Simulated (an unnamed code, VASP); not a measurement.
# Two plane-wave programs on K2S

File INCAR:

```
PREC = Accurate
ENCUT = 500
EDIFF = 1E-6
ISMEAR = -1
SIGMA = 0.02
LREAL = F
LASPH = T
NELM = 120
ALGO = Normal
ISIF = 2
LWAVE = F
LCHARG = T
GGA = PE
LELF = T
LVHAR = T
NBANDS = 19
GGA_COMPAT = F
```

Contents of KPOINTS:

```
regular mesh
0
Gamma
  6 6 6
```

Contents of POSCAR:

```
K2S
1.0
    0.0000000000      3.7069394613      3.7069394613
    3.7069394613      0.0000000000      3.7069394613
    3.7069394613      3.7069394613      0.0000000000
K S
2 1
Direct
    0.2500000000      0.2500000000      0.2500000000
    0.7500000000      0.7500000000      0.7500000000
    0.0000000000      0.0000000000      0.0000000000
```

Contents of input.yaml:

```yaml
crystal:
  lattice:
    - [0.0, 3.7069394613, 3.7069394613]
    - [3.7069394613, 0.0, 3.7069394613]
    - [3.7069394613, 3.7069394613, 0.0]
  atoms:
    - { symbol: K, position: [0.25, 0.25, 0.25] }
    - { symbol: K, position: [0.75, 0.75, 0.75] }
    - { symbol: S, position: [0.0, 0.0, 0.0] }
kpoints:
  mp_grid: { grid: [6, 6, 6] }
  band_path:
    path:
      - [[0.0, 0.0, 0.0], [0.5, 0.0, 0.5], [0.625, 0.25, 0.625]]
      - [[0.375, 0.375, 0.75], [0.0, 0.0, 0.0], [0.5, 0.5, 0.5], [0.5, 0.25, 0.75], [0.5, 0.0, 0.5]]
    npoints: 10
hamiltonian:
  xc: pbe
scf:
  occupations: { method: fermi_dirac, width: 0.02 }
  n_extra_bands: 4
output:
  forces: true
  stress: true
  eigenvalues: true
  write_density: true
  write_potential: true
  elf: true
  volumetric_format: npy
```

Alike in both runs: functional PBE; k mesh 6 × 6 × 6; occupations fermi-dirac, width 0.02 eV; no spin polarisation.

|  | VASP | unnamed code |
| --- | --- | --- |
| version | VASP 6.6.1 | unnamed code |
| potentials or method | VASP PAW PBE potentials, release 64 (K_sv, S) | unnamed-code PAW |
| plane-wave cutoff (eV) | 500 | 420 |
| valence electrons in the cell | 24 | 24 |
| task | single point | band structure |

```tsv
	VASP	unnamed code	unnamed code less VASP
gap on the k mesh at the Fermi level (eV)	2.37	2.37	+0.002
least direct gap on the mesh (eV)	2.56	2.57	+0.004
pressure (GPa)	0.4	0.4	-0.03
```

How long it took:

- unnamed code: 1.3 s of wall time on 2 threads of an AMD EPYC 7R13 (Zen 3), started by `dft run input.yaml --threads 2 --pin off --max-ram 20275MiB --backend cpu --events-out ev --progress --plain --runs-dir out`.

Each run was timed once on a host shared with other jobs, which can slow it. A run may also have computed things that aren't shown. The unnamed code was a development build. These times show the scale of the cost.
